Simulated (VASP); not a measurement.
# CaPbF6: single point with PBE

CaPbF6:

```
F Ca Pb
1.0
     4.51648    0.20776   -0.99012
     1.03855    5.85107   -0.74254
     0.39946    1.31989    6.34171
F Ca Pb
6 1 1
Cartesian
  2.2336 3.0380 4.2227
  5.5204 5.7436 -0.7257
  1.9957 0.7541 2.2225
  4.5522 4.8685 1.1645
  3.4882 2.5477 1.5946
  1.9164 3.9343 2.0810
  3.0497 6.1667 4.4147
  0.7497 2.3475 0.4391
```

* Program: VASP 6.6.1
* Task: single point
* Functional: PBE
* Potentials or basis: VASP PAW PBE potentials, release 64 (F, Ca_sv, Pb_d)
* Cutoff: 520 eV
* k mesh: 3 × 3 × 3
* Occupations: gaussian, width 0.1 eV
* Spin: no spin polarisation

```yaml
Pressure: -8.2 GPa
Largest_force: 3.423 eV/Å
Band_gap_on_the_k_mesh: 0.15 eV (least direct gap 0.18 eV)
```

Forces on the atoms (eV/Å):
```
F    0.084 -0.227  2.652
F    0.266  0.051 -3.412
F   -0.356  0.079  0.200
F    0.578 -0.177  0.583
F    0.033  0.203 -1.146
F   -1.110 -0.319 -0.989
Ca  -0.335  1.162 -0.885
Pb   0.841 -0.773  2.998
```

Stress tensor (GPa, compression positive):
```
 -5.25   0.15  -1.04
  0.15  -7.29  -3.03
 -1.04  -3.03 -12.19
```

Levels at points of the mesh, in eV from the valence-band top:
```
           k point  band 29  band 30  band 31  band 32  band 33  band 34  band 35  band 36  band 37  band 38
(0.00, 0.00, 0.00)    -0.87    -0.74    -0.54    -0.50    -0.13     0.23     2.25     3.09     3.23     3.40
```

It took 2.8 min on 1 thread of Intel(R) Xeon(R) Processor (Emerald Rapids), with other jobs on the host, peak memory 0.33 GiB.

Caveat: the k points lie up to 0.47 Å⁻¹ apart; spin-orbit coupling is left out, which moves the levels of the heavy elements.
